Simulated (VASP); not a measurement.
# Au (P6_3/mmc) in VASP: notebook

Au is run at these levels: PBE; tasks: single point, relaxation of cell and atoms.

Program: VASP 6.6.1. These are calculated values, not measurements. Logs are shortened: lines on timing, memory, paths and dates and some standing lists are left out, and cuts for length are marked.

## Step 1: The cell of the first run

The structure is hexagonal, space group P6_3/mmc (No. 194). The conventional cell has a = 2.918 Å, b = 2.918 Å, c = 4.887 Å, α = 90.00°, β = 90.00°, γ = 120.00°. Within 3.8 Å of Au (site symmetry -6m2) lie 12 Au at 2.92 to 2.97 Å.

This isn't the form of Au at room conditions, which is fcc.

## Step 2: Single point, PBE

INCAR

```
ALGO = Normal
EDIFF = 1E-6
ENCUT = 520
GGA = PE
ISIF = 2
ISMEAR = 0
LASPH = T
LCHARG = F
LREAL = F
LWAVE = F
NBANDS = 18
NELM = 60
PREC = Accurate
SIGMA = 0.05
```

KPOINTS

```
k-points
0
Gamma
  16 16 10
```

POSCAR

```
Au
1.0
    2.9182080114      0.0000000000      0.0000000000
   -1.4591040057      2.5272422714      0.0000000000
    0.0000000000      0.0000000000      4.8871998911
Au
2
Direct
    0.3333333333      0.6666666667      0.7500000000
    0.6666666667      0.3333333333      0.2500000000
```

Potentials or basis: VASP PAW PBE potentials, release 64 (Au).

Run with:

```bash
> cat potpaw_PBE.64/Au/POTCAR > POTCAR
> mpirun -np 1 vasp_std > vasp.out
```

OUTCAR:

```text
EDIFF = 1E-6
   ENCUT = 520
   GGA = PE
   ISIF = 2
   ISMEAR = 0
   LASPH = T
   LREAL = F
   NELM = 60
   PREC = Accurate

 ion  position               nearest neighbor table
   1  0.333  0.667  0.750-   2 2.97   2 2.97   2 2.97   2 2.97   2 2.97   2 2.97
   2  0.667  0.333  0.250-   1 2.97   1 2.97   1 2.97   1 2.97   1 2.97   1 2.97

  LATTYP: Found a hexagonal cell.
 ALAT       =     2.9182080114
 C/A-ratio  =     1.6747263636

  Lattice vectors:

 A1 = (   2.9182080114,   0.0000000000,   0.0000000000)
 A2 = (  -1.4591040057,   2.5272422714,   0.0000000000)
 A3 = (   0.0000000000,   0.0000000000,   4.8871998911)

Analysis of symmetry for initial positions (statically):
=====================================================================
 Subroutine PRICEL returns:
 Original cell was already a primitive cell.

 Routine SETGRP: Setting up the symmetry group for a
 hexagonal supercell.

 Subroutine GETGRP returns: Found 24 space group operations
 (whereof 12 operations were pure point group operations)
 out of a pool of 24 trial point group operations.

The static configuration has the point symmetry D_3d.
 The point group associated with its full space group is D_6h.

Analysis of symmetry for dynamics (positions and initial velocities):
=====================================================================
 Subroutine PRICEL returns:
 Original cell was already a primitive cell.

 Routine SETGRP: Setting up the symmetry group for a
 hexagonal supercell.

 Subroutine GETGRP returns: Found 24 space group operations
 (whereof 12 operations were pure point group operations)
 out of a pool of 24 trial point group operations.

The dynamic configuration has the point symmetry D_3d.
 The point group associated with its full space group is D_6h.

 Subroutine INISYM returns: Found 24 space group operations
 (whereof 12 operations are pure point group operations),
 and found     1 'primitive' translations

----------------------------------------------------------------------------------------

                                     Primitive cell

  volume of cell :      36.0432

  direct lattice vectors                    reciprocal lattice vectors
     2.918208011  0.000000000  0.000000000     0.342676052  0.197844111  0.000000000
    -1.459104006  2.527242271  0.000000000     0.000000000  0.395688222  0.000000000
     0.000000000  0.000000000  4.887199891     0.000000000  0.000000000  0.204616145

  length of vectors
     2.918208011  2.918208011  4.887199891     0.395688222  0.395688222  0.204616145

  position of ions in fractional coordinates (direct lattice)
     0.333333333  0.666666667  0.750000000
     0.666666667  0.333333333  0.250000000

  ion indices of the primitive-cell ions
   primitive index   ion index
                 1           1
                 2           2

----------------------------------------------------------------------------------------

 KPOINTS: k-points

Automatic generation of k-mesh.
 Grid dimensions read from file:
 generate k-points for:   16   16   10

 Generating k-lattice:

  Cartesian coordinates                     Fractional coordinates (reciprocal lattice)
     0.021417253  0.012365257  0.000000000     0.062500000  0.000000000  0.000000000
     0.000000000  0.024730514  0.000000000     0.000000000  0.062500000  0.000000000
     0.000000000  0.000000000  0.020461614     0.000000000  0.000000000  0.100000000

  Length of vectors
     0.024730514  0.024730514  0.020461614

  Shift w.r.t. Gamma in fractional coordinates (k-lattice)
     0.000000000  0.000000000  0.000000000

 Subroutine IBZKPT returns following result:
 ===========================================

 Found    180 irreducible k-points:

 Following reciprocal coordinates:
            Coordinates               Weight
  0.000000  0.000000  0.000000      1.000000
  0.062500  0.000000  0.000000      6.000000
  0.125000  0.000000  0.000000      6.000000
  0.187500  0.000000  0.000000      6.000000
  0.250000  0.000000  0.000000      6.000000
  0.312500  0.000000  0.000000      6.000000
[... 16 lines left out ...]
  0.187500  0.187500  0.000000      6.000000
  0.250000  0.187500  0.000000     12.000000
 [... further k-points ...]
   k-points           NKPTS =    180   k-points in BZ     NKDIM =    180   number of bands    NBANDS=     18
   number of dos      NEDOS =    301   number of ions     NIONS =      2
   total plane-waves  NPLWV =  20736
   dimension x,y,z NGX =    24 NGY =   24 NGZ =   36
   dimension x,y,z NGXF=    48 NGYF=   48 NGZF=   72
   ions per type =               2
   NGX,Y,Z   is equivalent  to a cutoff of  13.67, 13.67, 12.25 a.u.
   NGXF,Y,Z  is equivalent  to a cutoff of  27.34, 27.34, 24.49 a.u.
 SYSTEM =  unknown system
   PREC   = accura    normal or accurate (medium, high low for compatibility)
   ISTART =      0    job   : 0-new  1-cont  2-samecut
   ICHARG =      2    charge: 1-file 2-atom 10-const
   ISPIN  =      1    spin polarized calculation?
   LNONCOLLINEAR =      F non collinear calculations
   LSORBIT =      F    spin-orbit coupling
   LASPH  =      T    aspherical Exc in radial PAW
   ENCUT  =  520.0 eV  38.22 Ry    6.18 a.u.   5.43  5.43  9.09*2*pi/ulx,y,z
   NELM   =     60;   NELMIN=  2; NELMDL= -5     # of ELM steps
   EDIFF  = 0.1E-05   stopping-criterion for ELM
   LREAL  =      F    real-space projection
   EDIFFG = 0.1E-04   stopping-criterion for IOM
   NSW    =      0    number of steps for IOM
   IBRION =     -1    ionic relax: 0-MD 1-quasi-New 2-CG
   NFREE  =      0    steps in history (QN), initial steepest desc. (CG)
   ISIF   =      2    stress and relaxation
   ISYM   =      2    0-nonsym 1-usesym 2-fastsym
   POTIM  = 0.5000    time-step for ionic-motion
   TEBEG  =    0.0;   TEEND  =   0.0 temperature during run
   PSTRESS=    0.0 pullay stress
   NELECT =      22.0000    total number of electrons
   NUPDOWN=      -1.0000    fix difference up-down
   EMIN   =  10.00;   EMAX   =-10.00  energy-range for DOS
   EFERMI =   0.00;   METHOD = LEGACY
   ISMEAR =     0;   SIGMA  =   0.05  broadening in eV -4-tet -1-fermi 0-gaus
   EFERMI_NEDOS =   21; number of points for ismear=-14 and -15
   IALGO  =     38    algorithm
   IMIX   =      4    mixing-type and parameters
     AMIX     =   0.40;   BMIX     =  1.00
     AMIX_MAG =   1.60;   BMIX_MAG =  1.00
  volume/ion in A,a.u.               =      18.02       121.62
  Fermi-wavevector in a.u.,A,eV,Ry     =   1.388699  2.624260 26.238613  1.928484
  Thomas-Fermi vector in A             =   2.512800
   LORBIT       =      0    0 simple, 1 ext, 2 COOP (PROOUT), +10 PAW based schemes
   GGA     = PE    functional components
   LHFCALC =     F    Hartree Fock is set to
   AEXX    =    0.0000 exact exchange contribution
   IVDW    =     0    specifies the selected vdW correction
   LEPSILON=     F    determine dielectric tensor
   LRPA    =     F    only Hartree local field effects (RPA)
 non-spin polarized calculation
 Gauss-broadening in eV      SIGMA  =   0.05
  energy-cutoff  :      520.00
  volume of cell :       36.04
 maximum number of plane-waves:       996
 NGX is ok and might be reduce to    24

 number of electron      21.9999998 magnetization

 Free energy of the ion-electron system (eV)
  ---------------------------------------------------
  ext. energy  EPLUGINS =         0.00000000
  ---------------------------------------------------
  free energy    TOTEN  =        -6.42456361 eV

  energy without entropy =       -6.42378088  energy(sigma->0) =       -6.42417225

 E-fermi :   8.5506     XC(G=0): -12.3822

 val. band max:        8.4762748844   @ k =   0.2500   0.2500   0.2000
 cond. band min:       8.5634391734   @ k =   0.4375   0.0625   0.2000
 fundamental gap:      0.0871642890
 Fermi energy:         8.5506292077

 k-point     1 :       0.0000    0.0000    0.0000
  band No.  band energies     occupation
      1      -0.7098      2.00000
      2       1.6749      2.00000
      3       4.0217      2.00000
      4       4.2667      2.00000
      5       4.2667      2.00000
      6       4.5509      2.00000
[... 10 lines left out ...]
     17      26.4727      0.00000
     18      26.4727      0.00000

 k-point     2 :       0.0625    0.0000    0.0000
  band No.  band energies     occupation
      1      -0.5917      2.00000
      2       1.7714      2.00000
      3       3.9781      2.00000
      4       4.3028      2.00000
      5       4.3427      2.00000
      6       4.5112      2.00000
[... 10 lines left out ...]
     17      25.8119      0.00000
     18      26.1171      0.00000

 k-point     3 :       0.1250    0.0000    0.0000
  band No.  band energies     occupation
      1      -0.2469      2.00000
      2       2.0371      2.00000
      3       3.8545      2.00000
      4       4.3432      2.00000
      5       4.4988      2.00000
      6       4.5651      2.00000
[... 10 lines left out ...]
     17      24.8606      0.00000
     18      26.4725      0.00000

 k-point     4 :       0.1875    0.0000    0.0000
  band No.  band energies     occupation
      1       0.2914      2.00000
      2       2.3752      2.00000
      3       3.7404      2.00000
      4       4.2133      2.00000
      5       4.2515      2.00000
      6       4.7532      2.00000
[... 375 lines left out ...]
      4       4.1846      2.00000
      5       4.4116      2.00000
      6       4.7071      2.00000
[... 10 lines left out ...]
     17      20.0307      0.00000
     18      22.8508      0.00000

 k-point    23 :       0.1875    0.1875    0.0000
  band No.  band energies     occupation
      1       1.8983      2.00000
      2       3.1140      2.00000
      3       3.3155      2.00000
      4       3.3223      2.00000
      5       4.1826      2.00000
      6       4.2724      2.00000
[... 10 lines left out ...]
     17      23.2424      0.00000
     18      23.9827      0.00000

 k-point    24 :       0.2500    0.1875    0.0000
  band No.  band energies     occupation
      1       2.4485      2.00000
      2       3.0271      2.00000
      3       3.0570      2.00000
      4       3.5478      2.00000
      5       4.0848      2.00000
      6       4.4707      2.00000
[... 10 lines left out ...]
     17      22.2592      0.00000
     18      23.0084      0.00000

 [... further k-points ...]

------------------------ aborting loop because EDIFF is reached ----------------------------------------

  FORCE on cell =-STRESS in cart. coord.  units (eV):
  Direction    XX          YY          ZZ          XY          YZ          ZX
  --------------------------------------------------------------------------------------
  -------------------------------------------------------------------------------------
  Total       -0.0534254     -0.0534254     -0.0552331      0.0000000      0.0000000      0.0000000
  in kB       -2.3748459     -2.3748459     -2.4551984      0.0000000      0.0000000      0.0000000
  external PRESSURE =      -2.4016300 kB  Pullay stress =       0.0000000 kB

 VOLUME and BASIS-vectors are now :
 -----------------------------------------------------------------------------
  energy-cutoff  :      520.00
  volume of cell :       36.04
      direct lattice vectors                 reciprocal lattice vectors
     2.918208011  0.000000000  0.000000000     0.342676052  0.197844111  0.000000000
    -1.459104006  2.527242271  0.000000000     0.000000000  0.395688222  0.000000000
     0.000000000  0.000000000  4.887199891     0.000000000  0.000000000  0.204616145

 POSITION                                       TOTAL-FORCE (eV/Angst)
 -----------------------------------------------------------------------------------
     -0.00000      1.68483      3.66540         0.000000      0.000000      0.000000
      1.45910      0.84241      1.22180        -0.000000     -0.000000      0.000000
 -----------------------------------------------------------------------------------
    total drift:                                0.000000     -0.000000      0.000000

  FREE ENERGIE OF THE ION-ELECTRON SYSTEM (eV)
  ---------------------------------------------------
  free  energy   TOTEN  =        -6.4245636062 eV

  energy  without entropy=       -6.4237808840  energy(sigma->0) =       -6.42417225
```

Wall time 25 s (1 thread of Intel Xeon 6975P-C (Granite Rapids), shared host); peak memory 0.22 GiB.

Results:

* Free energy: -6.4246 eV
* Pressure: -0.2 GPa
* Band gap on the k mesh: zero (bands 11 and 12 overlap by 6.12 eV)

Caveat: spin-orbit coupling is left out, which moves the levels of the heavy elements.

## Step 3: Relaxation of cell and atoms, PBE

This run uses another cell than the first one, of 16.98 Å³/atom.

INCAR

```
  PREC = Accurate
  ENCUT = 600
  EDIFF = 1E-6
  ISMEAR = 0
  SIGMA = 0.05
  LREAL = F
  LASPH = T
  NELM = 80
  ALGO = Normal
  ISIF = 3
  LWAVE = F
  LCHARG = F
  GGA = PE
  IBRION = 2
  NSW = 80
  EDIFFG = -0.01
```

KPOINTS

```
Automatic mesh
0
Gamma
  16 16 10
```

POSCAR

```
Au
1.0
    2.8847937833      0.0000000000      0.0000000000
   -1.4423968916      2.4983047010      0.0000000000
    0.0000000000      0.0000000000      4.7118298460
Au
2
Direct
    0.3333333333      0.6666666667      0.7500000000
    0.6666666667      0.3333333333      0.2500000000
```

Potentials or basis: VASP PAW PBE potentials, release 64 (Au).

Run with:

```bash
> cat potpaw_PBE.64/Au/POTCAR > POTCAR
> mpirun -np 1 vasp_std > vasp.out
```

Wall time 1.8 min (1 thread of Intel Xeon 6975P-C (Granite Rapids), shared host); peak memory 0.24 GiB.

It converged, with:

```yaml
Free_energy: -6.4238 eV
Relaxed_volume: 17.99 Å³/atom
Relaxed_cell: a = 2.917 Å, b = 2.917 Å, c = 4.884 Å, α = 90.00°, β = 90.00°, γ = 120.00°
Space_group_after_relaxing_to_0.1_Å: P6_3/mmc (No. 194)
Energy_gained_by_relaxing: 29.8 meV/atom
Ionic_steps: 7
Pressure_after_relaxing: 0.0 GPa
Band_gap_on_the_k_mesh: zero (bands 11 and 12 overlap by 6.13 eV)
```

Step by step:
| step | energy change (eV) | largest force (eV/Å) | pressure (GPa) | volume (Å³) |
| --- | --- | --- | --- | --- |
| 1 | 0.0000 | 0.0000 | 9.36 | 33.96 |
| 2 | 0.0362 | 0.0000 | -8.79 | 39.07 |
| 3 | -0.0561 | 0.0000 | -0.23 | 36.04 |
| 4 | -0.0561 | 0.0000 | -0.07 | 35.99 |
| 5 | -0.0583 | 0.0000 | -0.03 | 35.99 |
| 6 | -0.0596 | 0.0000 | 0.02 | 35.99 |
| 7 | -0.0596 | 0.0000 | 0.03 | 35.99 |

Final structure:
```
Au
1.0
     2.91685    0.00000    0.00000
    -1.45843    2.52607    0.00000
     0.00000    0.00000    4.88418
Au
2
Direct
  0.33333 0.66667 0.75000
  0.66667 0.33333 0.25000
```

Levels at points of the mesh, in eV from the Fermi level:
```tsv
k point	band 9	band 10	band 11	band 12	band 13	band 14
(0.00, 0.00, 0.00)	-3.38	-2.13	-2.13	-0.85	2.47	14.61
(0.50, 0.00, 0.00)	-1.85	-1.68	0.37	1.46	5.65	7.01
(0.00, 0.00, 0.50)	-2.55	-2.55	-2.55	-2.55	10.35	10.35
(0.50, 0.00, 0.50)	-1.75	-1.75	0.59	0.59	3.70	3.70
```

Caveat: spin-orbit coupling is left out, which moves the levels of the heavy elements.

The gap in the log of VASP goes by the Fermi energy; the results here count the filled bands.